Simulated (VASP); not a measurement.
# Si (I4_1/amd) in VASP: a series of runs, part 3 of 4

VASP 6.6.1. Earlier steps stand in the parts before.

## Step 5: Electric field gradients, r2SCAN (15.32 Å³/atom)

This run uses another cell than the first one, of 15.32 Å³/atom.

Input file POSCAR:

```
Si
1.0
   -2.3909713115      2.3909713115      1.3402515525
    2.3909713115     -2.3909713115      1.3402515525
    2.3909713115      2.3909713115     -1.3402515525
Si
2
Direct
    0.2500000000      0.7500000000      0.5000000000
    0.5000000000      0.5000000000      0.0000000000
```

Input file INCAR.step1:

```
SYSTEM = Si
PREC     = Accurate       ! precision mode
ENCUT    = 520            ! plane-wave cutoff, eV
ISMEAR   = -1             ! smearing method
SIGMA    = 0.08           ! smearing width, eV
LREAL    = .False.        ! projectors in reciprocal space
LASPH    = .True.         ! aspherical terms in the spheres
NELM     = 100            ! most SCF steps
NBANDS   = 11             ! bands
GGA      = PE             ! functional
ALGO     = Normal         ! electronic algorithm
EDIFF    = 1E-4           ! SCF threshold, eV
LWAVE    = .True.         ! write WAVECAR
LCHARG   = .False.        ! write CHGCAR
```

Input file INCAR.step2:

```
SYSTEM = Si
PREC     = Accurate       ! precision mode
ENCUT    = 520            ! plane-wave cutoff, eV
EDIFF    = 1E-8           ! SCF threshold, eV
ISMEAR   = -1             ! smearing method
SIGMA    = 0.08           ! smearing width, eV
LREAL    = .False.        ! projectors in reciprocal space
LASPH    = .True.         ! aspherical terms in the spheres
NELM     = 100            ! most SCF steps
ALGO     = Normal         ! electronic algorithm
ISIF     = 2              ! what is computed and relaxed
LWAVE    = .False.        ! write WAVECAR
LCHARG   = .False.        ! write CHGCAR
METAGGA  = R2SCAN         ! meta-GGA
LMIXTAU  = .True.       
LEFG     = .True.       
NBANDS   = 11             ! bands
ISTART   = 1
```

Input file KPOINTS:

```
Automatic mesh
0
Gamma
  16 16 16
  0 0 0
```

Potentials or basis: VASP PAW PBE potentials, release 64 (Si).

Command:

```console
$ cat potpaw_PBE.64/Si/POTCAR > POTCAR
$ cp INCAR.step1 INCAR
$ mpirun -np 1 vasp_std > vasp.out
$ cp INCAR.step2 INCAR
$ mpirun -np 1 vasp_std > vasp.out
```

OUTCAR:

```text
SYSTEM = Si
   PREC = Accurate
   ENCUT = 520
   EDIFF = 1E-8
   ISMEAR = -1
   LREAL = .False.
   LASPH = .True.
   NELM = 100
   ISIF = 2
   METAGGA = R2SCAN
   ISTART = 1

 ion  position               nearest neighbor table
   1  0.250  0.750  0.500-   2 2.48   2 2.48   2 2.48   2 2.48   2 3.12   2 3.12   2 3.12   2 3.12

   2  0.500  0.500  0.000-   1 2.48   1 2.48   1 2.48   1 2.48   1 3.12   1 3.12   1 3.12   1 3.12

  LATTYP: Found a body centered tetragonal cell.
 ALAT       =     4.7819426230
 C/A-ratio  =     0.5605468983

  Lattice vectors:

 A1 = (  -2.3909713115,   2.3909713115,   1.3402515525)
 A2 = (   2.3909713115,  -2.3909713115,   1.3402515525)
 A3 = (   2.3909713115,   2.3909713115,  -1.3402515525)

Analysis of symmetry for initial positions (statically):
=====================================================================
 Subroutine PRICEL returns:
 Original cell was already a primitive cell.

 Routine SETGRP: Setting up the symmetry group for a
 body centered tetragonal supercell.

 Subroutine GETGRP returns: Found 16 space group operations
 (whereof  8 operations were pure point group operations)
 out of a pool of 16 trial point group operations.

The static configuration has the point symmetry D_2d.
 The point group associated with its full space group is D_4h.

Analysis of symmetry for dynamics (positions and initial velocities):
=====================================================================
 Subroutine PRICEL returns:
 Original cell was already a primitive cell.

 Routine SETGRP: Setting up the symmetry group for a
 body centered tetragonal supercell.

 Subroutine GETGRP returns: Found 16 space group operations
 (whereof  8 operations were pure point group operations)
 out of a pool of 16 trial point group operations.

The dynamic configuration has the point symmetry D_2d.
 The point group associated with its full space group is D_4h.

 Subroutine INISYM returns: Found 16 space group operations
 (whereof  8 operations are pure point group operations),
 and found     1 'primitive' translations

----------------------------------------------------------------------------------------

                                     Primitive cell

  volume of cell :      30.6475

  direct lattice vectors                    reciprocal lattice vectors
    -2.390971311  2.390971311  1.340251553     0.000000000  0.209120033  0.373064295
     2.390971311 -2.390971311  1.340251553     0.209120033  0.000000000  0.373064295
     2.390971311  2.390971311 -1.340251553     0.209120033  0.209120033  0.000000000

  length of vectors
     3.637273958  3.637273958  3.637273958     0.427677631  0.427677631  0.295740387

  position of ions in fractional coordinates (direct lattice)
     0.250000000  0.750000000  0.500000000
     0.500000000  0.500000000  0.000000000

  ion indices of the primitive-cell ions
   primitive index   ion index
                 1           1
                 2           2

[... 79 lines left out ...]
   POTIM  = 0.5000    time-step for ionic-motion
   TEBEG  =    0.0;   TEEND  =   0.0 temperature during run
   PSTRESS=    0.0 pullay stress
   NELECT =       8.0000    total number of electrons
   NUPDOWN=      -1.0000    fix difference up-down
   EMIN   =  10.00;   EMAX   =-10.00  energy-range for DOS
   EFERMI =   0.00;   METHOD = LEGACY
   ISMEAR =    -1;   SIGMA  =   0.08  broadening in eV -4-tet -1-fermi 0-gaus
   EFERMI_NEDOS =   21; number of points for ismear=-14 and -15
   IALGO  =     38    algorithm
   IMIX   =      4    mixing-type and parameters
     AMIX     =   0.40;   BMIX     =  1.00
     AMIX_MAG =   1.60;   BMIX_MAG =  1.00
  volume/ion in A,a.u.               =      15.32       103.41
  Fermi-wavevector in a.u.,A,eV,Ry     =   1.046260  1.977146 14.893766  1.094661
  Thomas-Fermi vector in A             =   2.181091
   LORBIT       =      0    0 simple, 1 ext, 2 COOP (PROOUT), +10 PAW based schemes
   METAGGA = R2SCAN    functional components
   LHFCALC =     F    Hartree Fock is set to
   AEXX    =    0.0000 exact exchange contribution
   IVDW    =     0    specifies the selected vdW correction
   LEPSILON=     F    determine dielectric tensor
   LRPA    =     F    only Hartree local field effects (RPA)
 non-spin polarized calculation
  energy-cutoff  :      520.00
  volume of cell :       30.65
 maximum number of plane-waves:       842
   NGX = 13   NGY = 13   NGZ = 13

 number of electron       8.0000000 magnetization

 Free energy of the ion-electron system (eV)
  ---------------------------------------------------
  ext. energy  EPLUGINS =         0.00000000
  ---------------------------------------------------
  free energy    TOTEN  =       -16.68537959 eV

  energy without entropy =      -16.67033573  energy(sigma->0) =      -16.67785766

 E-fermi :   9.0981     XC(G=0): -11.4679

 val. band max:        9.0950505969   @ k =  -0.1250   0.5000   0.1250
 cond. band min:       9.1109334922   @ k =   0.1250   0.0625   0.0000
 fundamental gap:      0.0158828953
 Fermi energy:         9.0981226493

 k-point     1 :       0.0000    0.0000    0.0000
  band No.  band energies     occupation
      1      -5.3492      2.00000
      2       6.4733      2.00000
      3       6.4733      2.00000
      4       7.3127      2.00000
      5      11.0663      0.00000
      6      16.9075      0.00000
      7      18.5664      0.00000
      8      18.5664      0.00000
      9      18.6041      0.00000
     10      19.8471      0.00000
     11      20.3925      0.00000
[... 309 lines left out ...]
 k-point    24 :      -0.0625    0.0625    0.0000
  band No.  band energies     occupation
      1      -5.2973      2.00000
      2       5.5990      2.00000
      3       6.5204      2.00000
      4       7.9887      2.00000
      5      11.3945      0.00000
      6      16.3046      0.00000
      7      18.2493      0.00000
      8      18.5443      0.00000
      9      18.9536      0.00000
     10      19.8563      0.00000
     11      20.4743      0.00000

 [... further k-points ...]
[... 5 lines left out ...]
  --------------------------------------------------------------------------------------
  -------------------------------------------------------------------------------------
  Total       -0.0795937     -0.0795937     -0.0899010      0.0000000      0.0000000      0.0000000
  in kB       -4.1609656     -4.1609656     -4.6998051      0.0000000      0.0000000      0.0000000
  external PRESSURE =      -4.3405788 kB  Pullay stress =       0.0000000 kB

 VOLUME and BASIS-vectors are now :
 -----------------------------------------------------------------------------
  energy-cutoff  :      520.00
  volume of cell :       30.65
      direct lattice vectors                 reciprocal lattice vectors
    -2.390971311  2.390971311  1.340251553     0.000000000  0.209120033  0.373064295
     2.390971311 -2.390971311  1.340251553     0.209120033  0.000000000  0.373064295
     2.390971311  2.390971311 -1.340251553     0.209120033  0.209120033  0.000000000

 POSITION                                       TOTAL-FORCE (eV/Angst)
 -----------------------------------------------------------------------------------
      2.39097     -0.00000      0.67013         0.000000     -0.000000      0.000000
      0.00000      0.00000      1.34025        -0.000000      0.000000     -0.000000
 -----------------------------------------------------------------------------------
    total drift:                                0.000000      0.000000      0.000000

  FREE ENERGIE OF THE ION-ELECTRON SYSTEM (eV)
  ---------------------------------------------------
  free  energy   TOTEN  =       -16.6853795896 eV

  energy  without entropy=      -16.6703357279  energy(sigma->0) =      -16.67785766

 Electric field gradients (V/A^2)
---------------------------------------------------------------------
 ion       V_xx      V_yy      V_zz      V_xy      V_xz      V_yz
---------------------------------------------------------------------
   1      -9.996    -9.996    19.992    -0.000    -0.000    -0.000
   2      -9.996    -9.996    19.992    -0.000    -0.000    -0.000
---------------------------------------------------------------------

 Electric field gradients after diagonalization (V/A^2)
 (convention: |V_zz| > |V_xx| > |V_yy|)
----------------------------------------------------------------------
 ion       V_xx      V_yy      V_zz     asymmetry (V_yy - V_xx)/ V_zz
----------------------------------------------------------------------
   1      -9.996    -9.996    19.992       0.000
   2      -9.996    -9.996    19.992       0.000
----------------------------------------------------------------------

           NMR quadrupolar parameters

 Cq : quadrupolar parameter    Cq=e*Q*V_zz/h
 eta: asymmetry parameters     (V_yy - V_xx)/ V_zz
 Q  : nuclear electric quadrupole moment in mb (millibarn)
----------------------------------------------------------------------
 ion       Cq(MHz)       eta       Q (mb)
----------------------------------------------------------------------
   1       0.048       0.000       1.000
   2       0.048       0.000       1.000
----------------------------------------------------------------------
```

Run time: 5.7 min. Hardware: 1 thread of Intel Xeon 6975P-C (Granite Rapids), shared host; peak memory 0.22 GiB.

Results:

| Quantity | Value |
| --- | --- |
| Free energy | -16.6854 eV |
| Pressure | -0.4 GPa |
| Band gap on the k mesh | zero (bands 4 and 5 overlap by 6.64 eV) |
| Largest electric field gradient by atom | Si +20.0 V/Å² |

Levels at points of the mesh, in eV from the Fermi level:
| k point | band 2 | band 3 | band 4 | band 5 | band 6 | band 7 |
| --- | --- | --- | --- | --- | --- | --- |
| (0.00, 0.00, 0.00) | -2.62 | -2.62 | -1.79 | 1.97 | 7.81 | 9.47 |
| (0.50, 0.00, 0.00) | -7.15 | -2.26 | -1.94 | -1.55 | 1.31 | 4.82 |
| (0.50, 0.50, 0.00) | -11.16 | 0.36 | 0.36 | 3.00 | 3.00 | 8.56 |
| (0.50, 0.50, 0.50) | -8.63 | -7.07 | -7.07 | 5.80 | 5.80 | 13.90 |

Electric field gradients, principal values (V/Å²):
| atom | least | middle | greatest (by size) |
| --- | --- | --- | --- |
| 1 Si | -9.996 | -9.996 | 19.992 |
| 2 Si | -9.996 | -9.996 | 19.992 |

Caveat: without QUAD_EFG the Cq values of the log hold for a quadrupole moment of 1 mb, not for the nuclei; the PAW data sets were made with another functional, which shifts forces and pressure a little.

(Part 3 of 4 ends here.)

The gap in the log of VASP goes by the Fermi energy; the results here count the filled bands.